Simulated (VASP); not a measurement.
The system is TaN.

```
CELL_PARAMETERS angstrom
0.00000 2.17900 2.17900
2.17900 0.00000 2.17900
2.17900 2.17900 0.00000
ATOMIC_POSITIONS crystal
Ta 0.50000 0.50000 0.50000
N 0.00000 0.00000 0.00000
```

```yaml
Program: VASP 6.6.1
Task: relaxation of cell and atoms
Functional: r2SCAN
Potentials_or_basis: VASP PAW PBE potentials, release 64 (Ta_sv_GW, N)
Cutoff: 770 eV
k_mesh: 10 × 10 × 10
Occupations: fermi-dirac, width 0.05 eV
Spin: no spin polarisation
Hubbard_terms: Ta d U = 6.0 eV
```

At the start: pressure 30.4 GPa; volume 10.35 Å³/atom.

**Question.** How do energy, volume and symmetry change on relaxing?

**Answer.** Over 16 steps the energy falls by 74.8 meV/atom and the volume is 11.19 Å³/atom (+8.2 %); space group Fm-3m (No. 225, to 0.1 Å) before and after.

Step by step:
| step | energy change (eV) | largest force (eV/Å) | pressure (GPa) | volume (Å³) |
| --- | --- | --- | --- | --- |
| 1 | 0.0000 | 0.0000 | 30.36 | 20.69 |
| 2 | 0.5710 | 0.0000 | -40.55 | 27.14 |
| 3 | -0.1489 | 0.0000 | -1.74 | 22.51 |
| 4 | -0.1496 | 0.0000 | -0.17 | 22.40 |
| 5 | -0.1496 | 0.0000 | 0.34 | 22.36 |
| 6 | -0.1496 | 0.0000 | 0.33 | 22.36 |
| 7 | -0.1496 | 0.0000 | 0.31 | 22.37 |
| 8 | -0.1496 | 0.0000 | 0.30 | 22.37 |
| 9 | -0.1496 | 0.0000 | 0.29 | 22.37 |
| 10 | -0.1496 | 0.0000 | 0.29 | 22.37 |
| 11 | -0.1496 | 0.0000 | 0.29 | 22.37 |
| 12 | -0.1496 | 0.0000 | 0.29 | 22.37 |
| 13 | -0.1496 | 0.0000 | 0.28 | 22.37 |
| 14 | -0.1496 | 0.0000 | 0.26 | 22.37 |
| 15 | -0.1496 | 0.0000 | 0.22 | 22.37 |
| 16 | -0.1496 | 0.0000 | 0.10 | 22.38 |

Final structure:
```yaml
crystal:
  lattice:
    - [0.00000, 2.23668, 2.23668]
    - [2.23668, 0.00000, 2.23668]
    - [2.23668, 2.23668, 0.00000]
  atoms:
    - { symbol: Ta, position: [0.50000, 0.50000, 0.50000] }
    - { symbol: N, position: [0.00000, 0.00000, 0.00000] }
```

Caveat: the PAW data sets were made with another functional, which shifts forces and pressure a little; U without spin polarisation on a metal has little footing.

The r2SCAN+U cell relaxation behind this (2 atoms in its input) took 20 min on one MPI rank of Intel Xeon Platinum 8259CL (Skylake/Cascade Lake). Command: `mpirun -np 1 vasp_std > vasp.out`. The host was shared with other jobs, which can slow a run.
